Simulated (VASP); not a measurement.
## Tc: relaxation of cell and atoms with PBEsol

Crystal: Tc.

```
CELL_PARAMETERS angstrom
3.85000 0.00000 0.00000
0.00000 3.85000 0.00000
0.00000 0.00000 3.85000
ATOMIC_POSITIONS crystal
Tc 0.00000 0.00000 0.00000
Tc 0.00000 0.50000 0.50000
Tc 0.50000 0.00000 0.50000
Tc 0.50000 0.50000 0.00000
```

This isn't the form of Tc at room conditions, which is hcp.

```yaml
Program: VASP 6.6.1
Task: relaxation of cell and atoms
Functional: PBEsol
Potentials_or_basis: VASP PAW PBE potentials, release 64 (Tc_pv)
Cutoff: 500 eV
k_mesh: 5 × 5 × 5
Occupations: methfessel-paxton, width 0.05 eV
Spin: no spin polarisation
Dipole_correction: no
Further_INCAR_settings: ALGO = Normal; EDIFF = 1e-07; IBRION = 2; EDIFFG = -0.01; NSW = 80; ISIF = 3
```

| Quantity | Value |
| --- | --- |
| Relaxed volume | 14.09 Å³/atom |
| Relaxed cell | a = 3.834 Å, b = 3.834 Å, c = 3.834 Å, α = 90.00°, β = 90.00°, γ = 90.00° |
| Space group after relaxing (to 0.1 Å) | Fm-3m (No. 225) |
| Energy gained by relaxing | 2.4 meV/atom |
| Ionic steps | 3 |
| Pressure after relaxing | -0.1 GPa |
| Band gap on the k mesh | zero (bands 26 and 27 overlap by 3.77 eV) |

The path:
| step | energy change (eV) | largest force (eV/Å) | pressure (GPa) | volume (Å³) |
| --- | --- | --- | --- | --- |
| 1 | 0.0000 | 0.0000 | -4.12 | 57.07 |
| 2 | 0.0870 | 0.0000 | 14.25 | 54.09 |
| 3 | -0.0096 | 0.0000 | -0.08 | 56.34 |

Final structure:
```xyz
4
Lattice="3.8337 0.0000 0.0000 0.0000 3.8337 0.0000 0.0000 0.0000 3.8337" Properties=species:S:1:pos:R:3 pbc="T T T"
Tc    0.0000    0.0000    0.0000
Tc    0.0000    1.9168    1.9168
Tc    1.9168    0.0000    1.9168
Tc    1.9168    1.9168    0.0000
```

Levels at points of the mesh, in eV from the Fermi level:
```
           k point  band 22  band 23  band 24  band 25  band 26  band 27  band 28  band 29
(0.00, 0.00, 0.00)    -1.82     0.87     0.87     2.92     2.92     2.92     3.60     3.60
```

Run time: 47 s on 1 thread of Intel Xeon 8481C, on a shared host, peak memory 0.16 GiB.

Caveat: the PAW data sets were made with another functional, which shifts forces and pressure a little.
